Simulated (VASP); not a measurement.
Write the native input for VASP 6.6.1 that does the following.

```
Task                   : electric field gradients
Functional             : PBE
Potentials or basis    : VASP PAW PBE potentials, release 64 (Ir)
Cutoff                 : 400 eV
k mesh                 : 14 × 14 × 14
Occupations            : fermi-dirac, width 0.05 eV
Spin                   : no spin polarisation
Dipole correction      : no
Further INCAR settings : ALGO = Normal; EDIFF = 1e-08; NBANDS = 10
```

The structure of Ir lies in POSCAR:

```
Ir
1.0
    2.5179487926      0.0000000000      0.0000000000
    0.0000000000      2.5179487926      0.0000000000
    0.0000000000      0.0000000000      2.5179487926
Ir
1
Direct
    0.0000000000      0.0000000000      0.0000000000
```

This cell differs from its parent crystal: volume scaled by 0.9405.

One way to write it, as run:

INCAR

```
SYSTEM = Ir
ALGO = Normal
EDIFF = 1E-8
ENCUT = 400
GGA = PE
GGA_COMPAT = .FALSE.
ISIF = 2
ISMEAR = -1
LASPH = .TRUE.
LCHARG = .FALSE.
LEFG = .TRUE.
LREAL = .FALSE.
LWAVE = .FALSE.
NBANDS = 10
NELM = 120
PREC = Accurate
SIGMA = 0.05
```

KPOINTS

```
k-points
0
G
  14 14 14
  0 0 0
```

Potentials or basis: VASP PAW PBE potentials, release 64 (Ir).

Run with:

```sh
$ cat potpaw_PBE.64/Ir/POTCAR > POTCAR
$ mpirun -np 1 vasp_std > vasp.out
```

Results of the run:

The pressure is 18.0 GPa.

Caveat: without QUAD_EFG the Cq values of the log hold for a quadrupole moment of 1 mb, not for the nuclei.

Run time: 3.3 s on 1 thread of Intel(R) Xeon(R) 6975P-C (Granite Rapids), with other jobs on the host, peak memory 0.12 GiB.
